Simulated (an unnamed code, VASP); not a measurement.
## Al2Cu: VASP beside the unnamed code

Contents of INCAR:

```
ALGO = Normal
EDIFF = 1E-7
ENCUT = 520
ISIF = 2
ISMEAR = 0
LASPH = T
LCHARG = F
LREAL = F
LWAVE = F
NBANDS = 16
NELM = 80
PREC = Accurate
SIGMA = 0.15
```

Contents of KPOINTS:

```
k-points
0
Gamma
  10 10 14
```

The input POSCAR:

```
Al2Cu
1.0
    3.9479000000      0.0000000000      0.0000000000
    0.0000000000      3.9479000000      0.0000000000
    0.0000000000      0.0000000000      2.7461000000
Al Cu
2 1
Direct
    0.5000000000      0.0000000000      0.5000000000
    0.0000000000      0.5000000000      0.5000000000
    0.0000000000      0.0000000000      0.0000000000
```

Input for the unnamed code:

```yaml
crystal:
  lattice:
    - [3.9479, 0.0, 0.0]
    - [0.0, 3.9479, 0.0]
    - [0.0, 0.0, 2.7461]
  atoms:
    - { symbol: Al, position: [0.5, 0.0, 0.5] }
    - { symbol: Al, position: [0.0, 0.5, 0.5] }
    - { symbol: Cu, position: [0.0, 0.0, 0.0] }
basis:
  ecutwfc: 520.0
kpoints:
  mp_grid: { grid: [10, 10, 14] }
hamiltonian:
  xc: lda
  pseudopotentials: { kind: paw, paw: { folder: soft_1 } }
scf:
  occupations: { method: gaussian, width: 0.15 }
output:
  forces: true
  stress: true
  eigenvalues: true
```

Alike in both runs: task single point; functional LDA; k mesh 10 × 10 × 14; occupations gaussian, width 0.15 eV; no spin polarisation.

```csv
,VASP,unnamed code
version,VASP 6.6.1,unnamed code
potentials or method,"VASP PAW LDA potentials, release 64 (Al, Cu), cutoff 520 eV","scalar-relativistic, plane waves, PAW"
valence electrons in the cell,17,25
```

The unnamed code gave:

* gap on the k mesh at the Fermi level (eV): none
* pressure (GPa): 9.3
* traceless stress, the component that is largest in VASP (GPa): 0.40

Question: Which values does VASP return?

Answer: gap on the k mesh at the Fermi level (eV): none; pressure (GPa): 9.6; traceless stress, the component that is largest in VASP (GPa): 0.44.

LDA's correlation is that of Perdew and Zunger in VASP and of Perdew and Wang (1992) in the unnamed code. A gap of «none» marks a metal or a gap that the smearing closes. VASP's potentials hold 17 valence electrons a cell and the unnamed code's 25, so a difference there can come from the potentials and not from the codes.

Run times:

|  | VASP | unnamed code |
| --- | --- | --- |
| wall time | not given | 9.7 s |
| run on | 1 core | 2 threads |
| processor | AMD EPYC 9R45 (Zen 5) | Arm Neoverse N1 |
| launch command | `mpirun -np 1 vasp_std > vasp.out` | `dft run input.yaml --threads 2 --pin off --max-ram 4096MiB --backend cpu --events-out ev --progress --plain --runs-dir out` |

Each run was timed once on a shared host, so it is rough. A run may also have computed things that aren't shown. The unnamed code was a development build.
